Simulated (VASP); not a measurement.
Wanted: the native input for a VASP 6.6.1 run.

* Task: single point
* Functional: PBE
* Potentials or basis: VASP PAW PBE potentials, release 64 (Ho_3, O), 4f in core
* Cutoff: 600 eV
* k mesh: 6 × 6 × 4
* Occupations: gaussian, width 0.1 eV
* Spin: no spin polarisation
* Dipole correction: no
* Mended: yes
* Further INCAR settings: ALGO = Normal; EDIFF = 1e-06; NBANDS = 14

The structure of HoO lies in POSCAR:

```
HoO
1.0
    3.2471170357      0.0000000000      0.0000000000
   -1.6235585179      2.8120858420      0.0000000000
    0.0000000000      0.0000000000      3.0965593402
Ho O
1 1
Direct
    0.0000000000      0.0000000000      0.0000000000
    0.6666666667      0.3333333333      0.5000000000
```

The cell was built from a structure type or drawn by symmetry, and may not be a known phase.

The input as run:

INCAR

```
ALGO = Normal
EDIFF = 1E-6
ENCUT = 600
GGA = PE
GGA_COMPAT = F
ISIF = 2
ISMEAR = 0
LASPH = T
LCHARG = F
LMAXMIX = 6
LREAL = F
LWAVE = F
NBANDS = 14
NELM = 200
PREC = Accurate
SIGMA = 0.1
```

KPOINTS

```
k-points
0
Gamma
  6 6 4
```

Potentials or basis: VASP PAW PBE potentials, release 64 (Ho_3, O), 4f in core.

Run with:

```sh
$ cat potpaw_PBE.64/Ho_3/POTCAR potpaw_PBE.64/O/POTCAR > POTCAR
$ mpirun -np 1 vasp_std > vasp.out
```

It gave:

| Item | Value |
| --- | --- |
| Pressure | 0.8 GPa |
| Band gap on the k mesh | zero (an odd number of electrons rules out a gap without spin polarisation) |

Caveat: the k points lie up to 0.51 Å⁻¹ apart, too coarse for converged energies and pressures of a metal; spin-orbit coupling is left out, which moves the levels of the heavy elements; the 4f electrons are frozen in the core, so they carry no moment and show no levels; an odd number of electrons without spin polarisation forces a metal; a magnetic or distorted state may lie lower; the run has no spin polarisation.

Run time: 6 s on 1 thread of Intel(R) Xeon(R) 6975P-C (Granite Rapids) (shared host), peak memory 0.16 GiB.
